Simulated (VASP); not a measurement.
Input of a VASP 6.6.1 run:

File INCAR:

```
SYSTEM = Ni
PREC = Accurate
ENCUT = 520
EDIFF = 1E-6
ISMEAR = -1
SIGMA = 0.1
LREAL = .FALSE.
LASPH = .TRUE.
NELM = 100
ALGO = Normal
ISIF = 2
LWAVE = .FALSE.
LCHARG = .FALSE.
GGA = PS
NBANDS = 28
```

The input KPOINTS:

```
regular mesh
0
G
  14 14 4
  0 0 0
```

File POSCAR:

```
Ni
1.0
    2.4451031932      0.0000000000      0.0000000000
   -1.2225515966      2.1175214801      0.0000000000
    0.0000000000      0.0000000000      8.0100415225
Ni
4
Direct
    1.0000000000      1.0000000000      0.0000000000
    1.0000000000      1.0000000000      0.5000000000
    0.3333333333      0.6666666667      0.2500000000
    0.6666666667      0.3333333333      0.7500000000
```

Potentials or basis: VASP PAW PBE potentials, release 64 (Ni).

Command:

```bash
$ cat potpaw_PBE.64/Ni/POTCAR > POTCAR
$ mpirun -np 1 vasp_std > vasp.out
```

Task: What does it give for the pressure?

Result: 0.2 GPa.

Task: Estimate the band gap on the k mesh.

Result: Zero (bands 20 and 21 overlap by 0.60 eV).

Caveat: the PAW data sets were made with another functional, which shifts forces and pressure a little; the run has no spin polarisation. Spin polarisation is off, so any magnetic state and its effect on volume and gap are missing.

Run time: the PBEsol single point behind this (4 atoms in its input) took 40 s on one MPI rank of Intel Xeon 6975P-C (Granite Rapids). The host was shared with other jobs, which can slow a run.
